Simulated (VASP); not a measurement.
# Ge (Fd-3m) in VASP: settings compared

Ge is run at these levels: PBE, HSE06; tasks: single point.

Program: VASP 6.6.1. These are calculated values, not measurements. Logs are shortened: lines on timing, memory, paths and dates and some standing lists are left out, and cuts for length are marked.

## Step 1: The cell of the first run

Symmetry: Fd-3m, No. 227, cubic system. The conventional cell has a = 5.676 Å, b = 5.676 Å, c = 5.676 Å, α = 90.00°, β = 90.00°, γ = 90.00°. Within 3.2 Å of Ge (site symmetry -43m) lie 4 Ge at 2.46 Å.

## Step 2: Single point, PBE

The input, INCAR:

```
SYSTEM = Ge
PREC = Accurate
ENCUT = 500
EDIFF = 1E-6
ISMEAR = -1
SIGMA = 0.05
LREAL = .False.
LASPH = .True.
NELM = 120
ALGO = Normal
ISIF = 2
LWAVE = .False.
LCHARG = .True.
GGA = PE
LELF = .True.
LVHAR = .True.
NBANDS = 21
GGA_COMPAT = .False.
```

The input, KPOINTS:

```
regular mesh
0
Gamma
  7 7 7
  0 0 0
```

The input, POSCAR:

```
Ge
1.0
    0.0000000000      2.8377960000      2.8377960000
    2.8377960000      0.0000000000      2.8377960000
    2.8377960000      2.8377960000      0.0000000000
Ge
2
Direct
    0.0000000000      0.0000000000      0.0000000000
    0.2500000000      0.2500000000      0.2500000000
```

Potentials or basis: VASP PAW PBE potentials, release 64 (Ge_d).

Launch:

```sh
$ cat potpaw_PBE.64/Ge_d/POTCAR > POTCAR
$ mpirun -np 1 vasp_std > vasp.out
```

OUTCAR:

```text
SYSTEM = Ge
   PREC = Accurate
   ENCUT = 500
   EDIFF = 1E-6
   ISMEAR = -1
   LREAL = .False.
   LASPH = .True.
   NELM = 120
   ISIF = 2
   GGA = PE

 ion  position               nearest neighbor table
   1  0.000  0.000  0.000-   2 2.46   2 2.46   2 2.46   2 2.46
   2  0.250  0.250  0.250-   1 2.46   1 2.46   1 2.46   1 2.46

  LATTYP: Found a face centered cubic cell.
 ALAT       =     5.6755920000

  Lattice vectors:

 A1 = (   0.0000000000,   2.8377960000,   2.8377960000)
 A2 = (   2.8377960000,   0.0000000000,   2.8377960000)
 A3 = (   2.8377960000,   2.8377960000,   0.0000000000)

Analysis of symmetry for initial positions (statically):
=====================================================================
 Subroutine PRICEL returns:
 Original cell was already a primitive cell.

 Routine SETGRP: Setting up the symmetry group for a
 face centered cubic supercell.

 Subroutine GETGRP returns: Found 48 space group operations
 (whereof 24 operations were pure point group operations)
 out of a pool of 48 trial point group operations.

The static configuration has the point symmetry T_d .
 The point group associated with its full space group is O_h .

Analysis of symmetry for dynamics (positions and initial velocities):
=====================================================================
 Subroutine PRICEL returns:
 Original cell was already a primitive cell.

 Routine SETGRP: Setting up the symmetry group for a
 face centered cubic supercell.

 Subroutine GETGRP returns: Found 48 space group operations
 (whereof 24 operations were pure point group operations)
 out of a pool of 48 trial point group operations.

The dynamic configuration has the point symmetry T_d .
 The point group associated with its full space group is O_h .

 Subroutine INISYM returns: Found 48 space group operations
 (whereof 24 operations are pure point group operations),
 and found     1 'primitive' translations

----------------------------------------------------------------------------------------

                                     Primitive cell

  volume of cell :      45.7060

  direct lattice vectors                    reciprocal lattice vectors
     0.000000000  2.837796000  2.837796000    -0.176193074  0.176193074  0.176193074
     2.837796000  0.000000000  2.837796000     0.176193074 -0.176193074  0.176193074
     2.837796000  2.837796000  0.000000000     0.176193074  0.176193074 -0.176193074

  length of vectors
     4.013249590  4.013249590  4.013249590     0.305175356  0.305175356  0.305175356

  position of ions in fractional coordinates (direct lattice)
     0.000000000  0.000000000  0.000000000
     0.250000000  0.250000000  0.250000000

  ion indices of the primitive-cell ions
   primitive index   ion index
                 1           1
                 2           2

----------------------------------------------------------------------------------------

 KPOINTS: regular mesh

Automatic generation of k-mesh.
 Grid dimensions read from file:
 generate k-points for:    7    7    7

 Generating k-lattice:

  Cartesian coordinates                     Fractional coordinates (reciprocal lattice)
    -0.025170439  0.025170439  0.025170439     0.142857143  0.000000000  0.000000000
     0.025170439 -0.025170439  0.025170439     0.000000000  0.142857143  0.000000000
     0.025170439  0.025170439 -0.025170439     0.000000000  0.000000000  0.142857143

  Length of vectors
     0.043596479  0.043596479  0.043596479

  Shift w.r.t. Gamma in fractional coordinates (k-lattice)
     0.000000000  0.000000000  0.000000000

 Subroutine IBZKPT returns following result:
 ===========================================

 Found     20 irreducible k-points:

 Following reciprocal coordinates:
            Coordinates               Weight
  0.000000  0.000000  0.000000      1.000000
  0.142857  0.000000  0.000000      8.000000
  0.285714  0.000000  0.000000      8.000000
  0.428571  0.000000  0.000000      8.000000
  0.142857  0.142857  0.000000      6.000000
  0.285714  0.142857  0.000000     24.000000
[... 12 lines left out ...]
 -0.428571  0.428571  0.142857     24.000000
 -0.285714  0.428571  0.142857     24.000000
   k-points           NKPTS =     20   k-points in BZ     NKDIM =     20   number of bands    NBANDS=     21
   number of dos      NEDOS =    301   number of ions     NIONS =      2
   total plane-waves  NPLWV =  27000
   dimension x,y,z NGX =    30 NGY =   30 NGZ =   30
   dimension x,y,z NGXF=    60 NGYF=   60 NGZF=   60
   ions per type =               2
   NGX,Y,Z   is equivalent  to a cutoff of  12.43, 12.43, 12.43 a.u.
   NGXF,Y,Z  is equivalent  to a cutoff of  24.85, 24.85, 24.85 a.u.
 SYSTEM =  Ge
   PREC   = accura    normal or accurate (medium, high low for compatibility)
   ISTART =      0    job   : 0-new  1-cont  2-samecut
   ICHARG =      2    charge: 1-file 2-atom 10-const
   ISPIN  =      1    spin polarized calculation?
   LNONCOLLINEAR =      F non collinear calculations
   LSORBIT =      F    spin-orbit coupling
   LASPH  =      T    aspherical Exc in radial PAW
   ENCUT  =  500.0 eV  36.75 Ry    6.06 a.u.   7.32  7.32  7.32*2*pi/ulx,y,z
   NELM   =    120;   NELMIN=  2; NELMDL= -5     # of ELM steps
   EDIFF  = 0.1E-05   stopping-criterion for ELM
   LREAL  =      F    real-space projection
   EDIFFG = 0.1E-04   stopping-criterion for IOM
   NSW    =      0    number of steps for IOM
   IBRION =     -1    ionic relax: 0-MD 1-quasi-New 2-CG
   NFREE  =      0    steps in history (QN), initial steepest desc. (CG)
   ISIF   =      2    stress and relaxation
   ISYM   =      2    0-nonsym 1-usesym 2-fastsym
   POTIM  = 0.5000    time-step for ionic-motion
   TEBEG  =    0.0;   TEEND  =   0.0 temperature during run
   PSTRESS=    0.0 pullay stress
   NELECT =      28.0000    total number of electrons
   NUPDOWN=      -1.0000    fix difference up-down
   EMIN   =  10.00;   EMAX   =-10.00  energy-range for DOS
   EFERMI =   0.00;   METHOD = LEGACY
   ISMEAR =    -1;   SIGMA  =   0.05  broadening in eV -4-tet -1-fermi 0-gaus
   EFERMI_NEDOS =   21; number of points for ismear=-14 and -15
   IALGO  =     38    algorithm
   IMIX   =      4    mixing-type and parameters
     AMIX     =   0.40;   BMIX     =  1.00
     AMIX_MAG =   1.60;   BMIX_MAG =  1.00
  volume/ion in A,a.u.               =      22.85       154.22
  Fermi-wavevector in a.u.,A,eV,Ry     =   1.390389  2.627454 26.302534  1.933182
  Thomas-Fermi vector in A             =   2.514329
   LORBIT       =      0    0 simple, 1 ext, 2 COOP (PROOUT), +10 PAW based schemes
   GGA     = PE    functional components
   LHFCALC =     F    Hartree Fock is set to
   AEXX    =    0.0000 exact exchange contribution
   IVDW    =     0    specifies the selected vdW correction
   LEPSILON=     F    determine dielectric tensor
   LRPA    =     F    only Hartree local field effects (RPA)
 non-spin polarized calculation
  energy-cutoff  :      500.00
  volume of cell :       45.71
 maximum number of plane-waves:      1211
 NGX is ok and might be reduce to    30

 number of electron      28.0000014 magnetization

 Free energy of the ion-electron system (eV)
  ---------------------------------------------------
  ext. energy  EPLUGINS =         0.00000000
  ---------------------------------------------------
  free energy    TOTEN  =        -8.99730110 eV

  energy without entropy =       -8.99625084  energy(sigma->0) =       -8.99677597

 E-fermi :   4.9337     XC(G=0):  -9.8766

 val. band max:        4.9054705074   @ k =   0.0000   0.0000   0.0000
 cond. band min:       5.1033536757   @ k =   0.4286   0.0000   0.0000
 fundamental gap:      0.1978831682
 Fermi energy:         4.9337182457

 k-point     1 :       0.0000    0.0000    0.0000
  band No.  band energies     occupation
      1     -19.8949      2.00000
      2     -19.8949      2.00000
      3     -19.8949      2.00000
      4     -19.8595      2.00000
      5     -19.8595      2.00000
      6     -19.6540      2.00000
[... 13 lines left out ...]
     20      14.3607      0.00000
     21      14.3607      0.00000

 k-point     2 :       0.1429    0.0000    0.0000
  band No.  band energies     occupation
      1     -19.9044      2.00000
      2     -19.9044      2.00000
      3     -19.8917      2.00000
      4     -19.8459      2.00000
      5     -19.8459      2.00000
      6     -19.6679      2.00000
[... 13 lines left out ...]
     20      13.3594      0.00000
     21      13.3594      0.00000

 k-point     3 :       0.2857    0.0000    0.0000
  band No.  band energies     occupation
      1     -19.9145      2.00000
      2     -19.9145      2.00000
      3     -19.8845      2.00000
      4     -19.8279      2.00000
      5     -19.8279      2.00000
      6     -19.6819      2.00000
[... 13 lines left out ...]
     20      13.4168      0.00000
     21      13.4168      0.00000

 k-point     4 :       0.4286    0.0000    0.0000
  band No.  band energies     occupation
      1     -19.9184      2.00000
      2     -19.9184      2.00000
      3     -19.8785      2.00000
      4     -19.8195      2.00000
      5     -19.8195      2.00000
      6     -19.6874      2.00000
[... 13 lines left out ...]
     20      15.1989      0.00000
     21      15.1989      0.00000

 k-point     5 :       0.1429    0.1429    0.0000
  band No.  band energies     occupation
      1     -19.9029      2.00000
      2     -19.9020      2.00000
      3     -19.9020      2.00000
      4     -19.8482      2.00000
      5     -19.8309      2.00000
      6     -19.6942      2.00000
[... 13 lines left out ...]
     20      12.8318      0.00000
     21      14.7059      0.00000
[... 286 lines left out ...]
     20      15.2944      0.00000
     21      16.1061      0.00000

 k-point    18 :      -0.4286    0.2857    0.1429
  band No.  band energies     occupation
      1     -19.9396      2.00000
      2     -19.9298      2.00000
      3     -19.8462      2.00000
      4     -19.7984      2.00000
      5     -19.7757      2.00000
      6     -19.7450      2.00000
[... 13 lines left out ...]
     20      15.2429      0.00000
     21      16.5941      0.00000

 k-point    19 :      -0.4286    0.4286    0.1429
  band No.  band energies     occupation
      1     -19.9362      2.00000
      2     -19.9349      2.00000
      3     -19.8424      2.00000
      4     -19.7962      2.00000
      5     -19.7743      2.00000
      6     -19.7351      2.00000
[... 13 lines left out ...]
     20      15.9311      0.00000
     21      17.6892      0.00000

 k-point    20 :      -0.2857    0.4286    0.1429
  band No.  band energies     occupation
      1     -19.9444      2.00000
      2     -19.9356      2.00000
      3     -19.8261      2.00000
      4     -19.7802      2.00000
      5     -19.7676      2.00000
      6     -19.7444      2.00000
[... 13 lines left out ...]
     20      15.6105      0.00000
     21      17.8900      0.00000

------------------------ aborting loop because EDIFF is reached ----------------------------------------

  FORCE on cell =-STRESS in cart. coord.  units (eV):
  Direction    XX          YY          ZZ          XY          YZ          ZX
  --------------------------------------------------------------------------------------
  -------------------------------------------------------------------------------------
  Total        0.8005104      0.8005104      0.8005104     -0.0000000      0.0000000      0.0000000
  in kB       28.0610569     28.0610569     28.0610569     -0.0000000      0.0000000      0.0000000
  external PRESSURE =      28.0610569 kB  Pullay stress =       0.0000000 kB

 VOLUME and BASIS-vectors are now :
 -----------------------------------------------------------------------------
  energy-cutoff  :      500.00
  volume of cell :       45.71
      direct lattice vectors                 reciprocal lattice vectors
     0.000000000  2.837796000  2.837796000    -0.176193074  0.176193074  0.176193074
     2.837796000  0.000000000  2.837796000     0.176193074 -0.176193074  0.176193074
     2.837796000  2.837796000  0.000000000     0.176193074  0.176193074 -0.176193074

 POSITION                                       TOTAL-FORCE (eV/Angst)
 -----------------------------------------------------------------------------------
      0.00000      0.00000      0.00000        -0.000000     -0.000000     -0.000000
      1.41890      1.41890      1.41890         0.000000      0.000000      0.000000
 -----------------------------------------------------------------------------------
    total drift:                                0.000000      0.000000      0.000000

  FREE ENERGIE OF THE ION-ELECTRON SYSTEM (eV)
  ---------------------------------------------------
  free  energy   TOTEN  =        -8.9973011002 eV

  energy  without entropy=       -8.9962508423  energy(sigma->0) =       -8.99677597
```

Wall time 16 s (1 thread of Intel Xeon 8259CL, shared host); peak memory 0.17 GiB.

What came out:

- Free energy: -8.9973 eV
- Pressure: 2.8 GPa
- Band gap on the k mesh: zero (filled and empty bands touch)

Caveat: semilocal functionals underestimate gaps, and a narrow one can read as zero.

## Step 3: Single point, HSE06

POSCAR is that of step 2.

The input, INCAR.step1:

```
SYSTEM = Ge
PREC = Accurate
ENCUT = 520
EDIFF = 1E-5
ISMEAR = -1
SIGMA = 0.05
LREAL = .FALSE.
LASPH = .TRUE.
NELM = 80
ALGO = Normal
ISIF = 2
LWAVE = .TRUE.
LCHARG = .FALSE.
NBANDS = 21
GGA = PE
KPAR = 4
```

The input, INCAR.step2:

```
SYSTEM = Ge
PREC = Accurate
ENCUT = 520
EDIFF = 1E-7
ISMEAR = -1
SIGMA = 0.05
LREAL = .FALSE.
LASPH = .TRUE.
NELM = 80
ALGO = Normal
ISIF = 2
LWAVE = .FALSE.
LCHARG = .FALSE.
GGA = PE
LHFCALC = .TRUE.
HFSCREEN = 0.2079
PRECFOCK = Normal
NBANDS = 21
ISTART = 1
KPAR = 4
```

The input, KPOINTS:

```
regular mesh
0
G
  7 7 7
  0 0 0
```

Potentials or basis: VASP PAW PBE potentials, release 64 (Ge_d).

Launch:

```sh
$ cat potpaw_PBE.64/Ge_d/POTCAR > POTCAR
$ cp INCAR.step1 INCAR
$ mpirun -np 4 vasp_std > vasp.out
$ cp INCAR.step2 INCAR
$ mpirun -np 4 vasp_std > vasp.out
```

It took 75 min on 4 MPI ranks of Intel Xeon Platinum 8375C at 2.90GHz (Ice Lake), shared host; peak memory 0.29 GiB.

Results (log left out):

```yaml
Free_energy: -10.6723 eV
Pressure: 0.2 GPa
Band_gap_on_the_k_mesh: 0.77 eV
```

Levels at points of the mesh, in eV from the valence-band top:
```tsv
k point	band 10	band 11	band 12	band 13	band 14	band 15	band 16	band 17	band 18	band 19
(0.00, 0.00, 0.00)	-27.70	-13.98	0.00	0.00	0.00	0.77	3.21	3.21	3.21	7.18
```

Caveat: the PAW data sets were made with another functional, which shifts forces and pressure a little; an odd mesh through Γ misses points on the zone boundary, where band edges can lie.

The gap in the log of VASP goes by the Fermi energy; the results here count the filled bands.